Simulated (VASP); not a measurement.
# Mg5NiTe6 (P-4m2) in VASP: single point with PBE

Aim: the single point of Mg5NiTe6 with PBE.

Everything below comes from runs of VASP 6.6.1. Logs are shortened: lines on timing, memory, paths and dates and some standing lists are left out, and cuts for length are marked.

### Step 1. The cell of the first run

It takes space group P-4m2 (No. 115, tetragonal). The conventional cell has a = 4.609 Å, b = 4.609 Å, c = 18.293 Å, α = 90.00°, β = 90.00°, γ = 90.00°. Mg (site symmetry 2mm) has 4 Te at 2.82 Å within 3.7 Å. Mg (site symmetry 2mm) has 4 Te at 2.82 Å within 3.7 Å. Within 3.7 Å of Mg (site symmetry -4m2) lie 4 Te at 2.82 Å. Within 3.3 Å of Ni (site symmetry -4m2) lie 4 Te at 2.52 Å. Te (site symmetry 2mm) has 4 Mg at 2.82 Å within 3.7 Å. Te (site symmetry 2mm) has 2 Ni at 2.52 Å and 2 Mg at 2.82 Å within 3.3 Å. Within 3.7 Å of Te (site symmetry 2mm) lie 4 Mg at 2.82 Å.

### Step 2. Single point, PBE

INCAR reads:

```
SYSTEM = Mg5NiTe6
PREC = Accurate
ENCUT = 520
EDIFF = 1E-7
ISMEAR = 0
SIGMA = 0.1
LREAL = .FALSE.
LASPH = .TRUE.
NELM = 100
ALGO = Normal
ISIF = 2
LWAVE = .FALSE.
LCHARG = .TRUE.
GGA = PE
LELF = .TRUE.
LVHAR = .TRUE.
NBANDS = 40
```

KPOINTS reads:

```
Automatic mesh
0
G
  8 8 2
  0 0 0
```

POSCAR reads:

```
Mg5NiTe6
1.0
    4.6088963000      0.0000000000      0.0000000000
    0.0000000000      4.6088963000      0.0000000000
    0.0000000000      0.0000000000     18.2929131736
Mg Ni Te
5 1 6
Direct
    0.0000000000      0.0000000000      0.6775799986
    0.5000000000      0.5000000000      0.8554407872
    0.5000000000      0.5000000000      0.1445592128
    0.0000000000      0.0000000000      0.3224200014
    0.5000000000      0.5000000000      0.5000000000
    0.0000000000      0.0000000000      0.0000000000
    0.5000000000      0.0000000000      0.7664614324
    0.0000000000      0.5000000000      0.9446461801
    0.5000000000      0.0000000000      0.0553538199
    0.0000000000      0.5000000000      0.2335385676
    0.5000000000      0.0000000000      0.4112134643
    0.0000000000      0.5000000000      0.5887865357
```

Potentials or basis: VASP PAW PBE potentials, release 64 (Mg, Ni, Te).

Launch:

```bash
$ cat potpaw_PBE.64/Mg/POTCAR potpaw_PBE.64/Ni/POTCAR potpaw_PBE.64/Te/POTCAR > POTCAR
$ mpirun -np 1 vasp_std > vasp.out
```

OUTCAR:

```text
SYSTEM = Mg5NiTe6
   PREC = Accurate
   ENCUT = 520
   EDIFF = 1E-7
   ISMEAR = 0
   LREAL = .FALSE.
   LASPH = .TRUE.
   NELM = 100
   ISIF = 2
   GGA = PE

 ion  position               nearest neighbor table
   1  0.000  0.000  0.678-  12 2.82  12 2.82   7 2.82   7 2.82
   2  0.500  0.500  0.855-   7 2.82   7 2.82   8 2.82   8 2.82
   3  0.500  0.500  0.145-  10 2.82  10 2.82   9 2.82   9 2.82
   4  0.000  0.000  0.322-  11 2.82  11 2.82  10 2.82  10 2.82
   5  0.500  0.500  0.500-  11 2.82  12 2.82  11 2.82  12 2.82
   6  0.000  0.000  0.000-   8 2.52   9 2.52   8 2.52   9 2.52
   7  0.500  0.000  0.766-   1 2.82   1 2.82   2 2.82   2 2.82
   8  0.000  0.500  0.945-   6 2.52   6 2.52   2 2.82   2 2.82
   9  0.500  0.000  0.055-   6 2.52   6 2.52   3 2.82   3 2.82
  10  0.000  0.500  0.234-   4 2.82   4 2.82   3 2.82   3 2.82
  11  0.500  0.000  0.411-   5 2.82   5 2.82   4 2.82   4 2.82
  12  0.000  0.500  0.589-   5 2.82   5 2.82   1 2.82   1 2.82

  LATTYP: Found a simple tetragonal cell.
 ALAT       =     4.6088963000
 C/A-ratio  =     3.9690442099

  Lattice vectors:

 A1 = (   4.6088963000,   0.0000000000,   0.0000000000)
 A2 = (   0.0000000000,   4.6088963000,   0.0000000000)
 A3 = (   0.0000000000,   0.0000000000,  18.2929131736)

Analysis of symmetry for initial positions (statically):
=====================================================================
 Subroutine PRICEL returns:
 Original cell was already a primitive cell.

 Routine SETGRP: Setting up the symmetry group for a
 simple tetragonal supercell.

 Subroutine GETGRP returns: Found  8 space group operations
 (whereof  8 operations were pure point group operations)
 out of a pool of 16 trial point group operations.

The static configuration has the point symmetry D_2d.

Analysis of symmetry for dynamics (positions and initial velocities):
=====================================================================
 Subroutine PRICEL returns:
 Original cell was already a primitive cell.

 Routine SETGRP: Setting up the symmetry group for a
 simple tetragonal supercell.

 Subroutine GETGRP returns: Found  8 space group operations
 (whereof  8 operations were pure point group operations)
 out of a pool of 16 trial point group operations.

The dynamic configuration has the point symmetry D_2d.

 Subroutine INISYM returns: Found  8 space group operations
 (whereof  8 operations are pure point group operations),
 and found     1 'primitive' translations

----------------------------------------------------------------------------------------

                                     Primitive cell

  volume of cell :     388.5767

  direct lattice vectors                    reciprocal lattice vectors
     4.608896300  0.000000000  0.000000000     0.216971686  0.000000000  0.000000000
     0.000000000  4.608896300  0.000000000     0.000000000  0.216971686  0.000000000
     0.000000000  0.000000000 18.292913174     0.000000000  0.000000000  0.054665979

  length of vectors
     4.608896300  4.608896300 18.292913174     0.216971686  0.216971686  0.054665979

  position of ions in fractional coordinates (direct lattice)
     0.000000000  0.000000000  0.677579999
     0.500000000  0.500000000  0.855440787
     0.500000000  0.500000000  0.144559213
     0.000000000  0.000000000  0.322420001
     0.500000000  0.500000000  0.500000000
     0.000000000  0.000000000  0.000000000
     0.500000000  0.000000000  0.766461432
     0.000000000  0.500000000  0.944646180
     0.500000000  0.000000000  0.055353820
     0.000000000  0.500000000  0.233538568
     0.500000000  0.000000000  0.411213464
     0.000000000  0.500000000  0.588786536

  ion indices of the primitive-cell ions
   primitive index   ion index
                 1           1
                 2           2
                 3           3
                 4           4
                 5           5
                 6           6
                 7           7
                 8           8
                 9           9
                10          10
                11          11
                12          12

----------------------------------------------------------------------------------------

 KPOINTS: Automatic mesh

Automatic generation of k-mesh.
 Grid dimensions read from file:
 generate k-points for:    8    8    2

 Generating k-lattice:

  Cartesian coordinates                     Fractional coordinates (reciprocal lattice)
     0.027121461  0.000000000  0.000000000     0.125000000  0.000000000  0.000000000
     0.000000000  0.027121461  0.000000000     0.000000000  0.125000000  0.000000000
     0.000000000  0.000000000  0.027332989     0.000000000  0.000000000  0.500000000

  Length of vectors
     0.027121461  0.027121461  0.027332989

  Shift w.r.t. Gamma in fractional coordinates (k-lattice)
     0.000000000  0.000000000  0.000000000

 Subroutine IBZKPT returns following result:
 ===========================================

 Found     30 irreducible k-points:

 Following reciprocal coordinates:
            Coordinates               Weight
  0.000000  0.000000  0.000000      1.000000
  0.125000  0.000000  0.000000      4.000000
  0.250000  0.000000  0.000000      4.000000
  0.375000  0.000000  0.000000      4.000000
  0.500000  0.000000  0.000000      2.000000
  0.125000  0.125000  0.000000      4.000000
[... 16 lines left out ...]
  0.375000  0.125000  0.500000      8.000000
  0.500000  0.125000  0.500000      4.000000
 [... further k-points ...]
   k-points           NKPTS =     30   k-points in BZ     NKDIM =     30   number of bands    NBANDS=     40
   number of dos      NEDOS =    301   number of ions     NIONS =     12
   total plane-waves  NPLWV = 181440
   dimension x,y,z NGX =    36 NGY =   36 NGZ =  140
   dimension x,y,z NGXF=    72 NGYF=   72 NGZF=  280
   ions per type =               5   1   6
   NGX,Y,Z   is equivalent  to a cutoff of  12.99, 12.99, 12.72 a.u.
   NGXF,Y,Z  is equivalent  to a cutoff of  25.97, 25.97, 25.45 a.u.
 SYSTEM =  Mg5NiTe6
   PREC   = accura    normal or accurate (medium, high low for compatibility)
   ISTART =      0    job   : 0-new  1-cont  2-samecut
   ICHARG =      2    charge: 1-file 2-atom 10-const
   ISPIN  =      1    spin polarized calculation?
   LNONCOLLINEAR =      F non collinear calculations
   LSORBIT =      F    spin-orbit coupling
   LASPH  =      T    aspherical Exc in radial PAW
   ENCUT  =  520.0 eV  38.22 Ry    6.18 a.u.   8.57  8.57 34.01*2*pi/ulx,y,z
   NELM   =    100;   NELMIN=  2; NELMDL= -5     # of ELM steps
   EDIFF  = 0.1E-06   stopping-criterion for ELM
   LREAL  =      F    real-space projection
   EDIFFG = 0.1E-05   stopping-criterion for IOM
   NSW    =      0    number of steps for IOM
   IBRION =     -1    ionic relax: 0-MD 1-quasi-New 2-CG
   NFREE  =      0    steps in history (QN), initial steepest desc. (CG)
   ISIF   =      2    stress and relaxation
   ISYM   =      2    0-nonsym 1-usesym 2-fastsym
   POTIM  = 0.5000    time-step for ionic-motion
   TEBEG  =    0.0;   TEEND  =   0.0 temperature during run
   PSTRESS=    0.0 pullay stress
   NELECT =      56.0000    total number of electrons
   NUPDOWN=      -1.0000    fix difference up-down
   EMIN   =  10.00;   EMAX   =-10.00  energy-range for DOS
   EFERMI =   0.00;   METHOD = LEGACY
   ISMEAR =     0;   SIGMA  =   0.10  broadening in eV -4-tet -1-fermi 0-gaus
   EFERMI_NEDOS =   21; number of points for ismear=-14 and -15
   IALGO  =     38    algorithm
   IMIX   =      4    mixing-type and parameters
     AMIX     =   0.40;   BMIX     =  1.00
     AMIX_MAG =   1.60;   BMIX_MAG =  1.00
  volume/ion in A,a.u.               =      32.38       218.52
  Fermi-wavevector in a.u.,A,eV,Ry     =   0.858312  1.621975 10.023408  0.736700
  Thomas-Fermi vector in A             =   1.975498
   LORBIT       =      0    0 simple, 1 ext, 2 COOP (PROOUT), +10 PAW based schemes
   GGA     = PE    functional components
   LHFCALC =     F    Hartree Fock is set to
   AEXX    =    0.0000 exact exchange contribution
   IVDW    =     0    specifies the selected vdW correction
   LEPSILON=     F    determine dielectric tensor
   LRPA    =     F    only Hartree local field effects (RPA)
 non-spin polarized calculation
 Gauss-broadening in eV      SIGMA  =   0.10
  energy-cutoff  :      520.00
  volume of cell :      388.58
 maximum number of plane-waves:     10508
 NGX is ok and might be reduce to    36
   NGX = 17   NGY = 17   NGZ = 69

 number of electron      56.0000013 magnetization

 Free energy of the ion-electron system (eV)
  ---------------------------------------------------
  ext. energy  EPLUGINS =         0.00000000
  ---------------------------------------------------
  free energy    TOTEN  =       -40.17019159 eV

  energy without entropy =      -40.15914643  energy(sigma->0) =      -40.16466901

 E-fermi :   3.3104     XC(G=0):  -8.0606

 val. band max:        3.2932347701   @ k =   0.1250   0.1250   0.5000
 cond. band min:       3.3318341086   @ k =   0.5000   0.2500   0.0000
 fundamental gap:      0.0385993385
 Fermi energy:         3.3104072578

 k-point     1 :       0.0000    0.0000    0.0000
  band No.  band energies     occupation
      1      -8.5357      2.00000
      2      -7.8806      2.00000
      3      -7.7714      2.00000
      4      -7.4646      2.00000
      5      -7.3730      2.00000
      6      -7.1633      2.00000
[... 32 lines left out ...]
     39       6.8498      0.00000
     40       7.0991      0.00000

 k-point     2 :       0.1250    0.0000    0.0000
  band No.  band energies     occupation
      1      -8.4728      2.00000
      2      -7.8365      2.00000
      3      -7.7345      2.00000
      4      -7.4450      2.00000
      5      -7.3681      2.00000
      6      -7.1801      2.00000
[... 939 lines left out ...]
  band No.  band energies     occupation
      1      -7.7521      2.00000
      2      -7.6894      2.00000
      3      -7.3790      2.00000
      4      -7.3788      2.00000
      5      -7.3716      2.00000
      6      -7.3707      2.00000
[... 32 lines left out ...]
     39       7.2672      0.00000
     40       7.5123      0.00000

 [... further k-points ...]

------------------------ aborting loop because EDIFF is reached ----------------------------------------

  FORCE on cell =-STRESS in cart. coord.  units (eV):
  Direction    XX          YY          ZZ          XY          YZ          ZX
  --------------------------------------------------------------------------------------
  -------------------------------------------------------------------------------------
  Total       -0.0384667     -0.0384667     -0.0489407      0.0000000      0.0000000      0.0000000
  in kB       -0.1586058     -0.1586058     -0.2017921      0.0000000      0.0000000      0.0000000
  external PRESSURE =      -0.1730012 kB  Pullay stress =       0.0000000 kB

 VOLUME and BASIS-vectors are now :
 -----------------------------------------------------------------------------
  energy-cutoff  :      520.00
  volume of cell :      388.58
      direct lattice vectors                 reciprocal lattice vectors
     4.608896300  0.000000000  0.000000000     0.216971686  0.000000000  0.000000000
     0.000000000  4.608896300  0.000000000     0.000000000  0.216971686  0.000000000
     0.000000000  0.000000000 18.292913174     0.000000000  0.000000000  0.054665979

 POSITION                                       TOTAL-FORCE (eV/Angst)
 -----------------------------------------------------------------------------------
      0.00000      0.00000     12.39491        -0.000000      0.000000      0.000233
      2.30445      2.30445     15.64850        -0.000000      0.000000     -0.001223
      2.30445      2.30445      2.64441        -0.000000     -0.000000      0.001223
      0.00000      0.00000      5.89800        -0.000000      0.000000     -0.000233
      2.30445      2.30445      9.14646        -0.000000     -0.000000      0.000000
      0.00000      0.00000      0.00000        -0.000000      0.000000      0.000000
      2.30445      0.00000     14.02081        -0.000000      0.000000      0.000035
      0.00000      2.30445     17.28033         0.000000      0.000000      0.001400
      2.30445      0.00000      1.01258         0.000000      0.000000     -0.001400
      0.00000      2.30445      4.27210        -0.000000      0.000000     -0.000035
      2.30445      0.00000      7.52229        -0.000000      0.000000     -0.000474
      0.00000      2.30445     10.77062        -0.000000     -0.000000      0.000474
 -----------------------------------------------------------------------------------
    total drift:                               -0.000000     -0.000000     -0.000000

  FREE ENERGIE OF THE ION-ELECTRON SYSTEM (eV)
  ---------------------------------------------------
  free  energy   TOTEN  =       -40.1701915889 eV

  energy  without entropy=      -40.1591464288  energy(sigma->0) =      -40.16466901
```

Run time: 14 min. Hardware: 1 thread of Intel Xeon Platinum 8259CL at 2.50GHz (Skylake/Cascade Lake), shared host; peak memory 0.69 GiB.

Results:

| Item | Value |
| --- | --- |
| Free energy | -40.1702 eV |
| Pressure | 0.0 GPa |
| Band gap on the k mesh | zero (bands 28 and 29 overlap by 0.90 eV) |

Levels at points of the mesh, in eV from the Fermi level:
```
           k point  band 25  band 26  band 27  band 28  band 29  band 30  band 31  band 32
(0.00, 0.00, 0.00)    -1.29    -0.91     0.06     0.33     0.33     1.35     1.76     2.01
(0.50, 0.00, 0.00)    -1.23    -1.02    -0.71    -0.37     0.31     2.30     2.33     2.40
(0.50, 0.50, 0.00)    -1.32    -1.32    -1.26    -1.15    -0.56     1.89     1.89     2.52
(0.00, 0.00, 0.50)    -1.28    -0.90    -0.05     0.33     0.33     1.70     1.83     1.99
(0.50, 0.00, 0.50)    -1.23    -1.00    -0.71    -0.37     0.33     2.05     2.15     2.85
(0.50, 0.50, 0.50)    -1.31    -1.31    -1.26    -1.14    -0.57     2.07     2.07     2.47
```

Caveat: spin-orbit coupling is left out, which moves the levels of the heavy elements. Spin polarisation is off, so any magnetic state and its effect on volume and gap are missing.

The gap in the log of VASP goes by the Fermi energy; the results here count the filled bands.